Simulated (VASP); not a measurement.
Write the native input for VASP 6.6.1 that does the following.

```yaml
Task: single point
Functional: PBE
Dispersion: D3(BJ)
Potentials_or_basis: VASP PAW PBE potentials, release 64 (Nb_sv, N)
Cutoff: 520 eV
k_mesh: 9 × 9 × 1
Occupations: gaussian, width 0.1 eV
Spin: collinear spin
Starting_moments: "[0.0, 0.0, 0.0, 3.0] μB"
Dipole_correction: yes
Further_INCAR_settings: ALGO = Normal; EDIFF = 1e-06; NBANDS = 30; NELMDL = -8
```

The structure of NbN lies in POSCAR:

```
NbN
1.0
    3.1149508386      0.0000000000      0.0000000000
   -1.5574754193      2.6976265578      0.0000000000
    0.0000000000      0.0000000000     19.2644701029
Nb N
2 2
Direct
    0.3333333333      0.6666666667      0.3251825806
    0.6666666667      0.3333333333      0.2076361290
    0.0000000000      0.0000000000      0.2664093548
    1.2222222222     -0.2222222222      0.4554742516
```

One way to write it, as run:

INCAR

```
PREC     = Accurate       # precision mode
ENCUT    = 520            # plane-wave cutoff, eV
EDIFF    = 1E-6           # SCF threshold, eV
ISMEAR   = 0              # smearing method
SIGMA    = 0.1            # smearing width, eV
LREAL    = False          # projectors in reciprocal space
LASPH    = True           # aspherical terms in the spheres
NELM     = 200            # most SCF steps
ALGO     = Normal         # electronic algorithm
ISIF     = 2              # what is computed and relaxed
LWAVE    = False          # write WAVECAR
LCHARG   = False          # write CHGCAR
ISPIN    = 2              # spin polarisation
MAGMOM   = 0 0 0 3        # initial moments
LORBIT   = 11             # projections on sites
LMAXMIX  = 4              # l up to which the mixer works
LDIPOL   = True         
IDIPOL   = 3            
DIPOL    = 0.5 0.5 0.314
GGA      = PE             # functional
IVDW     = 12             # dispersion correction
NBANDS   = 30             # bands
GGA_COMPAT= False        
NELMDL   = -8
```

KPOINTS

```
Automatic mesh
0
Gamma
  9 9 1
```

Potentials or basis: VASP PAW PBE potentials, release 64 (Nb_sv, N).

The run is started by

```sh
$ cat potpaw_PBE.64/Nb_sv/POTCAR potpaw_PBE.64/N/POTCAR > POTCAR
$ mpirun -np 1 vasp_std > vasp.out
```

It gave:

```
Largest force                                         : 2.653 eV/Å
Net moment                                            : 2.04 μB per cell
Site moments                                          : Nb -0.17, +0.09; N +0.00, +1.49 μB
Valence electrons inside the program's atomic spheres : Nb 10.65, 10.66; N 3.76, 3.30
Dispersion energy per atom                            : -0.284 eV
```

Wall time 11 min on 1 thread of Oxide Virtual Turin-like Processor, with other jobs on the host, peak memory 0.41 GiB.
